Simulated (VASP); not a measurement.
Wanted: the native input for a VASP 6.6.1 run.

| Property | Result |
| --- | --- |
| Task | electric field gradients |
| Functional | LDA |
| Potentials or basis | VASP PAW LDA potentials, release 64 (Re) |
| Cutoff | 520 eV |
| k mesh | 14 × 14 × 14 |
| Occupations | fermi-dirac, width 0.03 eV |
| Spin | no spin polarisation |
| Dipole correction | no |
| Further INCAR settings | ALGO = Normal; EDIFF = 1e-08; NBANDS = 10 |

The structure of Re lies in POSCAR:

```
Re
1.0
    0.0000000000      1.9750000000      1.9157500000
    1.9750000000      0.0000000000      1.9157500000
    1.9750000000      1.9750000000      0.0000000000
Re
1
Direct
    0.0000000000      0.0000000000      0.0000000000
```

This cell differs from its parent crystal: zz strain of -3 %.

The input as run:

INCAR

```
PREC = Accurate ; ENCUT = 520
EDIFF = 1E-8 ; ISMEAR = -1
SIGMA = 0.03 ; LREAL = F
LASPH = T ; NELM = 120
ALGO = Normal ; ISIF = 2
LWAVE = F ; LCHARG = F
LEFG = T ; NBANDS = 10
GGA_COMPAT = F
```

KPOINTS

```
regular mesh
0
Gamma
  14 14 14
```

Potentials or basis: VASP PAW LDA potentials, release 64 (Re).

Launch:

```bash
$ cat potpaw_LDA.64/Re/POTCAR > POTCAR
$ mpirun -np 1 vasp_std > vasp.out
```

It gave:

| Quantity | Value |
| --- | --- |
| Pressure | -13.1 GPa |
| Band gap on the k mesh | zero (an odd number of electrons rules out a gap without spin polarisation) |
| Largest electric field gradient by atom | Re +18.9 V/Å² |

Caveat: the cell differs from its parent crystal (zz strain of -3 %); the stress differs along the axes, from -15 to -9 GPa; without QUAD_EFG the Cq values of the log hold for a quadrupole moment of 1 mb, not for the nuclei; spin-orbit coupling is left out, which moves the levels of the heavy elements.

It took 28 s on 1 thread of Intel(R) Xeon(R) Processor (Emerald Rapids), on a shared host, peak memory 0.15 GiB.
